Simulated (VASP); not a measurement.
# TiC (I4/mmm) in VASP: notebook, part 2 of 2

VASP 6.6.1.

**4. Single point, PBEsol**

This run uses another cell than the first one, of 9.87 Å³/atom.

INCAR

```
SYSTEM = TiC
PREC     = Accurate       ! precision mode
ENCUT    = 600            ! plane-wave cutoff, eV
EDIFF    = 1E-6           ! SCF threshold, eV
ISMEAR   = 0              ! smearing method
SIGMA    = 0.15           ! smearing width, eV
LREAL    = .False.        ! projectors in reciprocal space
LASPH    = .True.         ! aspherical terms in the spheres
NELM     = 120            ! most SCF steps
ALGO     = Normal         ! electronic algorithm
ISIF     = 2              ! what is computed and relaxed
LWAVE    = .False.        ! write WAVECAR
LCHARG   = .False.        ! write CHGCAR
GGA      = PS             ! functional
NBANDS   = 15             ! bands
GGA_COMPAT= .False.
```

KPOINTS

```
regular mesh
0
Gamma
  14 14 14
  0 0 0
```

POSCAR

```
TiC
1.0
    0.0000000000      2.1593000000      2.1161140000
    2.1593000000      0.0000000000      2.1161140000
    2.1593000000      2.1593000000      0.0000000000
Ti C
1 1
Direct
    0.0000000000      0.0000000000      0.0000000000
    0.5000000000      0.5000000000      0.5000000000
```

Potentials or basis: VASP PAW PBE potentials, release 64 (Ti_sv, C).

The run is started by

```
$ cat potpaw_PBE.64/Ti_sv/POTCAR potpaw_PBE.64/C/POTCAR > POTCAR
$ mpirun -np 1 vasp_std > vasp.out
```

OUTCAR:

```text
SYSTEM = TiC
   PREC = Accurate
   ENCUT = 600
   EDIFF = 1E-6
   ISMEAR = 0
   LREAL = .False.
   LASPH = .True.
   NELM = 120
   ISIF = 2
   GGA = PS

 ion  position               nearest neighbor table
   1  0.000  0.000  0.000-   2 2.12   2 2.12   2 2.16   2 2.16   2 2.16   2 2.16
   2  0.500  0.500  0.500-   1 2.12   1 2.12   1 2.16   1 2.16   1 2.16   1 2.16

  LATTYP: Found a body centered tetragonal cell.
 ALAT       =     3.0537113452
 C/A-ratio  =     1.3859292911

  Lattice vectors:

 A1 = (   0.0000000000,  -2.1593000000,  -2.1161140000)
 A2 = (   0.0000000000,   2.1593000000,  -2.1161140000)
 A3 = (   2.1593000000,   0.0000000000,   2.1161140000)

Analysis of symmetry for initial positions (statically):
=====================================================================
 Subroutine PRICEL returns:
 Original cell was already a primitive cell.

 Routine SETGRP: Setting up the symmetry group for a
 body centered tetragonal supercell.

 Subroutine GETGRP returns: Found 16 space group operations
 (whereof 16 operations were pure point group operations)
 out of a pool of 16 trial point group operations.

The static configuration has the point symmetry D_4h.

Analysis of symmetry for dynamics (positions and initial velocities):
[... 170 lines left out ...]
      3     -22.7161      2.00000
      4     -22.6928      2.00000
      5      -2.8558      2.00000
      6      10.2696      0.00000
      7      10.2696      0.00000
      8      10.4255      0.00000
      9      11.3570      0.00000
     10      11.3598      0.00000
     11      11.3598      0.00000
     12      11.4463      0.00000
     13      11.5027      0.00000
     14      20.5688      0.00000
[... 401 lines left out ...]
      2     -22.9858      2.00000
      3     -22.7898      2.00000
      4     -22.7651      2.00000
      5      -1.2948      2.00000
      6       6.3911      2.00000
      7       7.8917      2.00000
      8       8.4130      2.00000
      9      10.4294      0.00000
     10      12.0286      0.00000
     11      13.2728      0.00000
     12      14.3560      0.00000
     13      16.3314      0.00000
     14      22.1451      0.00000
     15      24.1286      0.00000

 [... further k-points ...]
[... 5 lines left out ...]
  --------------------------------------------------------------------------------------
  -------------------------------------------------------------------------------------
  Total       -0.2415353     -0.2415353      0.8766969      0.0000000     -0.0000000     -0.0000000
  in kB      -19.6108377    -19.6108377     71.1811525      0.0000000     -0.0000000     -0.0000000
  external PRESSURE =      10.6531591 kB  Pullay stress =       0.0000000 kB

 VOLUME and BASIS-vectors are now :
 -----------------------------------------------------------------------------
  energy-cutoff  :      600.00
  volume of cell :       19.73
      direct lattice vectors                 reciprocal lattice vectors
     0.000000000  2.159300000  2.116114000    -0.231556523  0.231556523  0.236282166
     2.159300000  0.000000000  2.116114000     0.231556523 -0.231556523  0.236282166
     2.159300000  2.159300000  0.000000000     0.231556523  0.231556523 -0.236282166

 POSITION                                       TOTAL-FORCE (eV/Angst)
 -----------------------------------------------------------------------------------
      0.00000      0.00000      0.00000        -0.000000      0.000000     -0.000000
      2.15930      2.15930      2.11611         0.000000     -0.000000      0.000000
 -----------------------------------------------------------------------------------
    total drift:                                0.000000     -0.000000     -0.000000

  FREE ENERGIE OF THE ION-ELECTRON SYSTEM (eV)
  ---------------------------------------------------
  free  energy   TOTEN  =       -19.7963582586 eV

  energy  without entropy=      -19.7930064864  energy(sigma->0) =      -19.79468237
```

stdout:

```text
POSCAR found type information on POSCAR TiC
 POSCAR found :  2 types and       2 ions
 scaLAPACK will be used
 -----------------------------------------------------------------------------
|                                                                             |
|                                                                             |
|     You enforced a specific xc type in the INCAR file but a different       |
|     I HOPE YOU KNOW WHAT YOU ARE DOING!                                     |
|                                                                             |
 -----------------------------------------------------------------------------

 LDA part: xc-table for (Slater+PW92), standard interpolation
 POSCAR, INCAR and KPOINTS ok, starting setup
 FFT: planning ... GRIDC
 FFT: planning ... GRID_SOFT
 FFT: planning ... GRID
 WAVECAR not read
 entering main loop
```

Run time: 33 s. Hardware: 1 thread of Intel Xeon 8481C, shared host; peak memory 0.21 GiB.

What came out:

| Property | Result |
| --- | --- |
| Free energy | -19.7964 eV |
| Pressure | 1.1 GPa |
| Band gap on the k mesh | zero (bands 8 and 9 overlap by 1.33 eV) |

Caveat: the stress differs along the axes, from -2 to 7 GPa; the PAW data sets were made with another functional, which shifts forces and pressure a little.

**5. The runs side by side**

```tsv
cell	gap on the mesh (eV)	pressure (GPa)
a = 3.069, b = 3.069, c = 3.054 Å, angles 60.2, 60.2, 59.7°, 2 atoms	none	-6.8
a = 3.084, b = 3.084, c = 3.054 Å, angles 60.3, 60.3, 59.3°, 2 atoms	none	-9.0
a = 3.023, b = 3.023, c = 3.054 Å, angles 59.7, 59.7, 60.7°, 2 atoms	none	1.1
```

Alike in all rows: task single point; level PBEsol; potentials or basis VASP PAW PBE potentials, release 64 (Ti_sv, C); no spin polarisation; k mesh 14 × 14 × 14; cutoff (eV) 600; smearing gaussian 0.15 eV.

Caveats: the PAW data sets were made with another functional, which shifts forces and pressure a little; the cell stands under tension (at least some runs); the stress differs along the axes, from -14 to -7 GPa (at least some runs); the stress differs along the axes, from -2 to 7 GPa (at least some runs).

Absolute energies hang on the potentials; compare differences alone.
